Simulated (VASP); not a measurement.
Set up this calculation in VASP 6.6.1, as the native input.

* Task: relaxation of the atoms
* Functional: PBE
* Potentials or basis: VASP PAW PBE potentials, release 64 (Ir)
* Cutoff: 450 eV
* k mesh: 7 × 7 × 1
* Occupations: methfessel-paxton, width 0.1 eV
* Spin: no spin polarisation
* Dipole correction: yes
* Further INCAR settings: ALGO = Normal; EDIFF = 1e-07; NELMDL = -8; IBRION = 2; EDIFFG = -0.03; NSW = 50

The structure of Ir lies in POSCAR:

```
Ir
1.0
    2.7090675001      0.0000000000      0.0000000000
    0.0000000000      2.7090675001      0.0000000000
    0.0000000000      0.0000000000     19.6624000000
Ir
5
Direct
    0.0000000000      0.0000000000      0.3051509480
    0.5000000000      0.5000000000      0.4025754740
    0.0000000000      0.0000000000      0.5000000000
    0.5000000000      0.5000000000      0.5974245260
    0.0000000000      0.0000000000      0.6948490520
```

One way to write it, as run:

INCAR

```
ALGO = Normal
DIPOL = 0.5 0.5 0.500
EDIFF = 1E-7
EDIFFG = -0.03
ENCUT = 450
GGA = PE
GGA_COMPAT = False
IBRION = 2
IDIPOL = 3
ISIF = 2
ISMEAR = 1
LASPH = True
LCHARG = False
LDIPOL = True
LREAL = False
LWAVE = False
NELM = 120
NELMDL = -8
NELMIN = 4
NSW = 50
PREC = Accurate
SIGMA = 0.1
```

KPOINTS

```
k-points
0
Gamma
  7 7 1
```

Potentials or basis: VASP PAW PBE potentials, release 64 (Ir).

Command:

```console
$ cat potpaw_PBE.64/Ir/POTCAR > POTCAR
$ mpirun -np 1 vasp_std > vasp.out
```

Results of the run:

* Energy gained by relaxing: 15.0 meV/atom
* Ionic steps: 5
* Largest force after relaxing: 0.026 eV/Å
* Band gap on the k mesh: zero (an odd number of electrons rules out a gap without spin polarisation)

Caveat: spin-orbit coupling is left out, which moves the levels of the heavy elements.

Wall time 4.3 min on 1 thread of Intel Xeon 8481C (shared host), peak memory 0.23 GiB.
